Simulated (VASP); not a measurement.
Set up this calculation in VASP 6.6.1, as the native input.

```yaml
Task: single point
Functional: PBE
Potentials_or_basis: VASP PAW PBE potentials, release 64 (B, F)
Cutoff: 600 eV
k_mesh: 6 × 6 × 4
Occupations: gaussian, width 0.1 eV
Spin: no spin polarisation
Dipole_correction: no
Further_INCAR_settings: ALGO = Normal; EDIFF = 1e-06; NBANDS = 20
```

The structure of B3F2 lies in POSCAR:

```
B3F2
1.0
    3.5433310277      0.0000000000      0.0000000000
   -1.7716655139      3.0686146840      0.0000000000
    0.0000000000      0.0000000000      4.7755017528
B F
3 2
Direct
    0.6854279592      0.0000000000      0.4015672053
    0.3145720408      0.3145720408      0.4015672053
    0.0000000000      0.6854279592      0.4015672053
    0.6666666667      0.3333333333      0.6847108681
    0.3333333333      0.6666666667      0.6847108681
```

The cell was generated, and may not be a known phase.

The input as run:

INCAR

```
SYSTEM = B3F2
PREC = Accurate ; ENCUT = 600
EDIFF = 1E-6 ; ISMEAR = 0
SIGMA = 0.1 ; LREAL = .False.
LASPH = .True. ; NELM = 120
ALGO = Normal ; ISIF = 2
LWAVE = .False. ; LCHARG = .False.
GGA = PE ; NBANDS = 20
GGA_COMPAT = .False.
```

KPOINTS

```
regular mesh
0
Gamma
  6 6 4
  0 0 0
```

Potentials or basis: VASP PAW PBE potentials, release 64 (B, F).

Launch:

```bash
$ cat potpaw_PBE.64/B/POTCAR potpaw_PBE.64/F/POTCAR > POTCAR
$ mpirun -np 1 vasp_std > vasp.out
```

Results of the run:

* Pressure: 0.1 GPa
* Largest force: 0.055 eV/Å
* Band gap on the k mesh: zero (an odd number of electrons rules out a gap without spin polarisation)

Caveat: this functional lacks dispersion, which binds layers or chains, so the pressure and a relaxed spacing across them are unreliable; an odd number of electrons without spin polarisation forces a metal; a magnetic or distorted state may lie lower.

Run time: 24 s on 1 thread of Intel Xeon 8481C, with other jobs on the host, peak memory 0.18 GiB.
